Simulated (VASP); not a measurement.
# Tl2Si3 (R-3m) in VASP: notebook

Runs on Tl2Si3. Level: PBE. Tasks: single point.

Program: VASP 6.6.1. These are calculated values, not measurements. Logs are shortened: lines on timing, memory, paths and dates and some standing lists are left out, and cuts for length are marked.

## 1. The cell of the first run

The structure is trigonal, space group R-3m (No. 166). The conventional cell has a = 3.732 Å, b = 3.732 Å, c = 25.948 Å, α = 90.00°, β = 90.00°, γ = 120.00°. Within 3.5 Å of Tl (site symmetry 3m) lie 6 Si at 2.62 to 2.76 Å. Within 3.9 Å of Si (site symmetry -3m) lie 6 Tl at 2.76 Å and 12 Si at 3.73 to 3.87 Å. Within 3.5 Å of Si (site symmetry 3m) lie 3 Tl at 2.62 Å and 3 Si at 3.10 Å.

## 2. Single point, PBE

INCAR

```
PREC = Accurate ; ENCUT = 520
EDIFF = 1E-7 ; ISMEAR = 0
SIGMA = 0.1 ; LREAL = False
LASPH = True ; NELM = 100
ALGO = Normal ; ISIF = 2
LWAVE = False ; LCHARG = False
GGA = PE ; NBANDS = 27
```

KPOINTS

```
regular mesh
0
Gamma
  6 6 6
```

POSCAR

```
Tl2Si3
1.0
    1.8658754016      1.0772636654      8.6492789622
   -1.8658754016      1.0772636654      8.6492789622
    0.0000000000     -2.1545273307      8.6492789622
Tl Si
2 3
Direct
    0.4000000000      0.4000000000      0.4000000000
    0.6000000000      0.6000000000      0.6000000000
    0.0000000000      0.0000000000      0.0000000000
    0.2095000000      0.2095000000      0.2095000000
    0.7905000000      0.7905000000      0.7905000000
```

Potentials or basis: VASP PAW PBE potentials, release 64 (Tl_d, Si).

Started as:

```bash
$ cat potpaw_PBE.64/Tl_d/POTCAR potpaw_PBE.64/Si/POTCAR > POTCAR
$ mpirun -np 1 vasp_std > vasp.out
```

OUTCAR:

```text
PREC = Accurate
   ENCUT = 520
   EDIFF = 1E-7
   ISMEAR = 0
   LREAL = False
   LASPH = True
   NELM = 100
   ISIF = 2
   GGA = PE

 ion  position               nearest neighbor table
   1  0.400  0.400  0.400-   5 2.62   5 2.62   5 2.62   3 2.76   3 2.76   3 2.76   2 4.08   2 4.08
                             2 4.08
   2  0.600  0.600  0.600-   4 2.62   4 2.62   4 2.62   3 2.76   3 2.76   3 2.76   1 4.08   1 4.08
                             1 4.08
   3  0.000  0.000  0.000-   2 2.76   1 2.76   2 2.76   2 2.76   1 2.76   1 2.76
   4  0.209  0.209  0.209-   2 2.62   2 2.62   2 2.62   5 3.10   5 3.10   5 3.10
   5  0.791  0.791  0.791-   1 2.62   1 2.62   1 2.62   4 3.10   4 3.10   4 3.10

  LATTYP: Found a trigonal (rhomboedric) cell.
 ALAT       =     8.9135859554
 COS(alpha) =     0.9123624232

  Lattice vectors:

 A1 = (   1.8658754016,   1.0772636654,   8.6492789622)
 A2 = (  -1.8658754016,   1.0772636654,   8.6492789622)
 A3 = (   0.0000000000,  -2.1545273307,   8.6492789622)

Analysis of symmetry for initial positions (statically):
=====================================================================
 Subroutine PRICEL returns:
 Original cell was already a primitive cell.

 Routine SETGRP: Setting up the symmetry group for a
 trigonal (rhombohedral) supercell.

 Subroutine GETGRP returns: Found 12 space group operations
 (whereof 12 operations were pure point group operations)
 out of a pool of 12 trial point group operations.

The static configuration has the point symmetry D_3d.

Analysis of symmetry for dynamics (positions and initial velocities):
=====================================================================
 Subroutine PRICEL returns:
 Original cell was already a primitive cell.

 Routine SETGRP: Setting up the symmetry group for a
 trigonal (rhombohedral) supercell.

 Subroutine GETGRP returns: Found 12 space group operations
 (whereof 12 operations were pure point group operations)
 out of a pool of 12 trial point group operations.

The dynamic configuration has the point symmetry D_3d.

 Subroutine INISYM returns: Found 12 space group operations
 (whereof 12 operations are pure point group operations),
 and found     1 'primitive' translations

----------------------------------------------------------------------------------------

                                     Primitive cell

  volume of cell :     104.3124

  direct lattice vectors                    reciprocal lattice vectors
     1.865875402  1.077263665  8.649278962     0.267970734  0.154712975  0.038538858
    -1.865875402  1.077263665  8.649278962    -0.267970734  0.154712975  0.038538858
     0.000000000 -2.154527331  8.649278962     0.000000000 -0.309425950  0.038538858

  length of vectors
     8.913585955  8.913585955  8.913585955     0.311816713  0.311816713  0.311816713

  position of ions in fractional coordinates (direct lattice)
     0.400000000  0.400000000  0.400000000
     0.600000000  0.600000000  0.600000000
     0.000000000  0.000000000  0.000000000
     0.209500000  0.209500000  0.209500000
     0.790500000  0.790500000  0.790500000

  ion indices of the primitive-cell ions
   primitive index   ion index
                 1           1
                 2           2
                 3           3
                 4           4
                 5           5

----------------------------------------------------------------------------------------

 KPOINTS: regular mesh

Automatic generation of k-mesh.
 Grid dimensions read from file:
 generate k-points for:    6    6    6

 Generating k-lattice:

  Cartesian coordinates                     Fractional coordinates (reciprocal lattice)
     0.044661789  0.025785496  0.006423143     0.166666667 -0.000000000  0.000000000
    -0.044661789  0.025785496  0.006423143    -0.000000000  0.166666667  0.000000000
     0.000000000 -0.051570992  0.006423143     0.000000000  0.000000000  0.166666667

  Length of vectors
     0.051969452  0.051969452  0.051969452

  Shift w.r.t. Gamma in fractional coordinates (k-lattice)
     0.000000000  0.000000000  0.000000000

 Subroutine IBZKPT returns following result:
 ===========================================

 Found     32 irreducible k-points:

 Following reciprocal coordinates:
            Coordinates               Weight
  0.000000  0.000000  0.000000      1.000000
  0.166667  0.000000  0.000000      6.000000
  0.333333  0.000000  0.000000      6.000000
  0.500000  0.000000  0.000000      3.000000
  0.166667  0.166667  0.000000      6.000000
  0.333333  0.166667  0.000000     12.000000
[... 16 lines left out ...]
  0.500000  0.500000  0.166667      6.000000
 -0.333333  0.500000  0.166667     12.000000
 [... further k-points ...]
   k-points           NKPTS =     32   k-points in BZ     NKDIM =     32   number of bands    NBANDS=     27
   number of dos      NEDOS =    301   number of ions     NIONS =      5
   total plane-waves  NPLWV = 343000
   dimension x,y,z NGX =    70 NGY =   70 NGZ =   70
   dimension x,y,z NGXF=   140 NGYF=  140 NGZF=  140
   ions per type =               2   3
   NGX,Y,Z   is equivalent  to a cutoff of  13.06, 13.06, 13.06 a.u.
   NGXF,Y,Z  is equivalent  to a cutoff of  26.11, 26.11, 26.11 a.u.
 SYSTEM =  unknown system
   PREC   = accura    normal or accurate (medium, high low for compatibility)
   ISTART =      0    job   : 0-new  1-cont  2-samecut
   ICHARG =      2    charge: 1-file 2-atom 10-const
   ISPIN  =      1    spin polarized calculation?
   LNONCOLLINEAR =      F non collinear calculations
   LSORBIT =      F    spin-orbit coupling
   LASPH  =      T    aspherical Exc in radial PAW
   ENCUT  =  520.0 eV  38.22 Ry    6.18 a.u.  16.57 16.57 16.57*2*pi/ulx,y,z
   NELM   =    100;   NELMIN=  2; NELMDL= -5     # of ELM steps
   EDIFF  = 0.1E-06   stopping-criterion for ELM
   LREAL  =      F    real-space projection
   EDIFFG = 0.1E-05   stopping-criterion for IOM
   NSW    =      0    number of steps for IOM
   IBRION =     -1    ionic relax: 0-MD 1-quasi-New 2-CG
   NFREE  =      0    steps in history (QN), initial steepest desc. (CG)
   ISIF   =      2    stress and relaxation
   ISYM   =      2    0-nonsym 1-usesym 2-fastsym
   POTIM  = 0.5000    time-step for ionic-motion
   TEBEG  =    0.0;   TEEND  =   0.0 temperature during run
   PSTRESS=    0.0 pullay stress
   NELECT =      38.0000    total number of electrons
   NUPDOWN=      -1.0000    fix difference up-down
   EMIN   =  10.00;   EMAX   =-10.00  energy-range for DOS
   EFERMI =   0.00;   METHOD = LEGACY
   ISMEAR =     0;   SIGMA  =   0.10  broadening in eV -4-tet -1-fermi 0-gaus
   EFERMI_NEDOS =   21; number of points for ismear=-14 and -15
   IALGO  =     38    algorithm
   IMIX   =      4    mixing-type and parameters
     AMIX     =   0.40;   BMIX     =  1.00
     AMIX_MAG =   1.60;   BMIX_MAG =  1.00
  volume/ion in A,a.u.               =      20.86       140.79
  Fermi-wavevector in a.u.,A,eV,Ry     =   1.169205  2.209478 18.599721  1.367041
  Thomas-Fermi vector in A             =   2.305681
   LORBIT       =      0    0 simple, 1 ext, 2 COOP (PROOUT), +10 PAW based schemes
   GGA     = PE    functional components
   LHFCALC =     F    Hartree Fock is set to
   AEXX    =    0.0000 exact exchange contribution
   IVDW    =     0    specifies the selected vdW correction
   LEPSILON=     F    determine dielectric tensor
   LRPA    =     F    only Hartree local field effects (RPA)
 non-spin polarized calculation
 Gauss-broadening in eV      SIGMA  =   0.10
  energy-cutoff  :      520.00
  volume of cell :      104.31
 maximum number of plane-waves:      2824
 NGX is ok and might be reduce to    70

 number of electron      37.9999999 magnetization

 Free energy of the ion-electron system (eV)
  ---------------------------------------------------
  ext. energy  EPLUGINS =         0.00000000
  ---------------------------------------------------
  free energy    TOTEN  =       -16.04111855 eV

  energy without entropy =      -16.03294942  energy(sigma->0) =      -16.03703398

 E-fermi :   7.5726     XC(G=0): -10.4815

 val. band max:        7.5416359683   @ k =  -0.3333   0.3333   0.0000
 cond. band min:       7.6398614588   @ k =   0.5000   0.0000   0.0000
 fundamental gap:      0.0982254905
 Fermi energy:         7.5725882839

 k-point     1 :       0.0000    0.0000    0.0000
  band No.  band energies     occupation
      1      -4.6311      2.00000
      2      -4.5597      2.00000
      3      -4.5597      2.00000
      4      -4.5210      2.00000
      5      -4.5152      2.00000
      6      -4.5152      2.00000
[... 19 lines left out ...]
     26      11.9640      0.00000
     27      12.3641      0.00000

 k-point     2 :       0.1667    0.0000    0.0000
  band No.  band energies     occupation
      1      -4.7128      2.00000
      2      -4.6252      2.00000
      3      -4.5120      2.00000
      4      -4.4697      2.00000
      5      -4.4153      2.00000
      6      -4.3867      2.00000
[... 19 lines left out ...]
     26      13.6878      0.00000
     27      13.8380      0.00000

 k-point     3 :       0.3333    0.0000    0.0000
  band No.  band energies     occupation
      1      -4.9808      2.00000
      2      -4.7937      2.00000
      3      -4.4804      2.00000
      4      -4.4577      2.00000
      5      -4.4143      2.00000
      6      -4.4100      2.00000
[... 19 lines left out ...]
     26      12.5545      0.00000
     27      12.6821      0.00000

 k-point     4 :       0.5000    0.0000    0.0000
  band No.  band energies     occupation
      1      -5.0948      2.00000
      2      -4.8722      2.00000
      3      -4.4972      2.00000
      4      -4.4871      2.00000
      5      -4.4491      2.00000
      6      -4.4029      2.00000
[... 19 lines left out ...]
     26      12.0989      0.00000
     27      12.5238      0.00000
[... 516 lines left out ...]
      4      -4.4644      2.00000
      5      -4.4210      2.00000
      6      -4.3889      2.00000
[... 19 lines left out ...]
     26      13.2946      0.00000
     27      13.7955      0.00000

 k-point    23 :       0.5000    0.5000    0.1667
  band No.  band energies     occupation
      1      -4.9664      2.00000
      2      -4.8161      2.00000
      3      -4.4830      2.00000
      4      -4.4555      2.00000
      5      -4.4204      2.00000
      6      -4.4120      2.00000
[... 19 lines left out ...]
     26      13.0165      0.00000
     27      13.4626      0.00000

 k-point    24 :      -0.3333    0.5000    0.1667
  band No.  band energies     occupation
      1      -4.9686      2.00000
      2      -4.8279      2.00000
      3      -4.5955      2.00000
      4      -4.4624      2.00000
      5      -4.4226      2.00000
      6      -4.3896      2.00000
[... 19 lines left out ...]
     26      12.7767      0.00000
     27      13.4238      0.00000

 [... further k-points ...]

------------------------ aborting loop because EDIFF is reached ----------------------------------------

  FORCE on cell =-STRESS in cart. coord.  units (eV):
  Direction    XX          YY          ZZ          XY          YZ          ZX
  --------------------------------------------------------------------------------------
  -------------------------------------------------------------------------------------
  Total        6.4175198      6.4175198      3.5091326      0.0000000      0.0000000      0.0000000
  in kB       98.5693729     98.5693729     53.8982361      0.0000000      0.0000000      0.0000000
  external PRESSURE =      83.6789940 kB  Pullay stress =       0.0000000 kB

 VOLUME and BASIS-vectors are now :
 -----------------------------------------------------------------------------
  energy-cutoff  :      520.00
  volume of cell :      104.31
      direct lattice vectors                 reciprocal lattice vectors
     1.865875402  1.077263665  8.649278962     0.267970734  0.154712975  0.038538858
    -1.865875402  1.077263665  8.649278962    -0.267970734  0.154712975  0.038538858
     0.000000000 -2.154527331  8.649278962     0.000000000 -0.309425950  0.038538858

 POSITION                                       TOTAL-FORCE (eV/Angst)
 -----------------------------------------------------------------------------------
      0.00000      0.00000     10.37913         0.000000     -0.000000     -0.588120
      0.00000      0.00000     15.56870         0.000000      0.000000      0.588120
      0.00000      0.00000      0.00000         0.000000      0.000000     -0.000000
      0.00000      0.00000      5.43607         0.000000     -0.000000     -2.638764
      0.00000      0.00000     20.51177         0.000000      0.000000      2.638764
 -----------------------------------------------------------------------------------
    total drift:                                0.000000     -0.000000      0.000000

  FREE ENERGIE OF THE ION-ELECTRON SYSTEM (eV)
  ---------------------------------------------------
  free  energy   TOTEN  =       -16.0411185472 eV

  energy  without entropy=      -16.0329494202  energy(sigma->0) =      -16.03703398
```

It took 11 min on 1 thread of Intel Xeon 8259CL, shared host; peak memory 0.65 GiB.

Results:

* Free energy: -16.0411 eV
* Pressure: 8.4 GPa
* Largest force: 2.639 eV/Å
* Band gap on the k mesh: zero (bands 19 and 20 overlap by 3.53 eV)

Forces in eV/Å, atoms in the order of the input:
```
Tl   0.000  0.000 -0.588
Tl   0.000  0.000  0.588
Si   0.000  0.000  0.000
Si   0.000  0.000 -2.639
Si   0.000  0.000  2.639
```

Caveat: the cell stands under pressure; spin-orbit coupling is left out, which moves the levels of the heavy elements; forces of over 1 eV/Å act on the atoms, so gaps and moduli don't describe the material at rest.

## 3. Single point, PBE

This run uses another cell than the first one, of 23.74 Å³/atom.

INCAR

```
PREC = Accurate
ENCUT = 520
EDIFF = 1E-6
ISMEAR = 0
SIGMA = 0.1
LREAL = F
LASPH = T
NELM = 100
ALGO = Normal
ISIF = 2
LWAVE = F
LCHARG = T
GGA = PE
LELF = T
LVHAR = T
NBANDS = 27
```

KPOINTS is that of step 2.

POSCAR

```
Tl2Si3
1.0
    1.8966284580      1.0950189508      9.5256394511
   -1.8966284580      1.0950189508      9.5256394511
    0.0000000000     -2.1900379015      9.5256394511
Tl Si
2 3
Direct
    0.4047059706      0.4047059706      0.4047059706
    0.5952940294      0.5952940294      0.5952940294
    0.0000000000      0.0000000000      0.0000000000
    0.1817079231      0.1817079231      0.1817079231
    0.8182920769      0.8182920769      0.8182920769
```

Potentials or basis: VASP PAW PBE potentials, release 64 (Tl_d, Si).

Started as:

```bash
$ cat potpaw_PBE.64/Tl_d/POTCAR potpaw_PBE.64/Si/POTCAR > POTCAR
$ mpirun -np 1 vasp_std > vasp.out
```

It took 15 min on 1 thread of Intel Xeon 8259CL, shared host; peak memory 0.93 GiB.

The run converged. Its results:

| Property | Result |
| --- | --- |
| Free energy | -18.4781 eV |
| Pressure | -0.1 GPa |
| Largest force | 0.017 eV/Å |
| Band gap on the k mesh | zero (bands 19 and 20 overlap by 3.25 eV) |

Forces on the atoms (eV/Å):
```
Tl   0.000  0.000 -0.017
Tl   0.000  0.000  0.017
Si   0.000  0.000  0.000
Si   0.000  0.000 -0.016
Si   0.000  0.000  0.016
```

Stress tensor (GPa, compression positive):
```
-0.04  0.00  0.00
 0.00 -0.04  0.00
 0.00  0.00 -0.21
```

Levels at points of the mesh, in eV from the Fermi level:
| k point | band 15 | band 16 | band 17 | band 18 | band 19 | band 20 | band 21 | band 22 | band 23 | band 24 |
| --- | --- | --- | --- | --- | --- | --- | --- | --- | --- | --- |
| (0.00, 0.00, 0.00) | -3.74 | -0.47 | -0.47 | 2.16 | 2.16 | 2.44 | 3.04 | 3.07 | 3.07 | 3.15 |
| (0.50, 0.00, 0.00) | -4.94 | -3.72 | -2.13 | -1.10 | -0.32 | -0.03 | 0.13 | 0.46 | 2.12 | 4.10 |
| (0.50, 0.50, 0.00) | -4.14 | -2.74 | -2.61 | -2.15 | -1.93 | 0.63 | 1.09 | 1.98 | 2.38 | 3.02 |
| (0.50, 0.50, 0.50) | -0.62 | -0.47 | -0.47 | -0.45 | 2.24 | 2.24 | 2.58 | 2.88 | 2.88 | 4.84 |

Caveat: spin-orbit coupling is left out, which moves the levels of the heavy elements.

[end of part 1 of 2]

The gap in the log of VASP goes by the Fermi energy; the results here count the filled bands.